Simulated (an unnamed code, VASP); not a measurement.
**Two plane-wave programs on BAs**

```
CELL_PARAMETERS angstrom
0.00000 2.15443 2.15443
2.15443 0.00000 2.15443
2.15443 2.15443 0.00000
ATOMIC_POSITIONS crystal
B 0.00000 0.00000 0.00000
As 0.50000 0.50000 0.50000
```

Alike in both runs: task relaxation of cell and atoms; functional PBE; k mesh 16 × 16 × 16; occupations fermi-dirac, width 0.1 eV; no spin polarisation.

```csv
,VASP,unnamed code
version,VASP 6.6.1,unnamed code
potentials or method,"VASP PAW PBE potentials, release 64 (B, As)","PAW with the unnamed code's default frozen-core files, scalar-relativistic"
plane-wave cutoff (eV),600,420
valence electrons in the cell,8,18
```

|  | VASP | unnamed code | unnamed code less VASP |
| --- | --- | --- | --- |
| relaxed volume (Å³/atom) | 12.31 | 12.28 | -0.033 |
| relaxed cell length with the largest relative difference (Å) | 3.266 | 3.263 | -0.0029 |

VASP's potentials hold 8 valence electrons a cell and the unnamed code's 18, so a difference there can come from the potentials and not from the codes.

Noted on VASP's run: the volume moved by over 15 %.

Run times:

|  | VASP | unnamed code |
| --- | --- | --- |
| wall time | not given | 17 s |
| run on | 1 core | 1 thread |
| processor | AMD EPYC 7R13 (Zen 3) | Intel Xeon at 2.6 GHz (Ice Lake) |
| launch command | `mpirun -np 1 vasp_std > vasp.out` | `dft run input.yaml --threads 1 --pin off --max-ram 3584MiB --backend cpu --events-out ev --progress --plain --runs-dir out` |

Each run was timed once on a host shared with other jobs, which can slow it. The unnamed code's time covers its whole relaxation, of 8 steps. The unnamed code was a development build. These times show the scale of the cost.
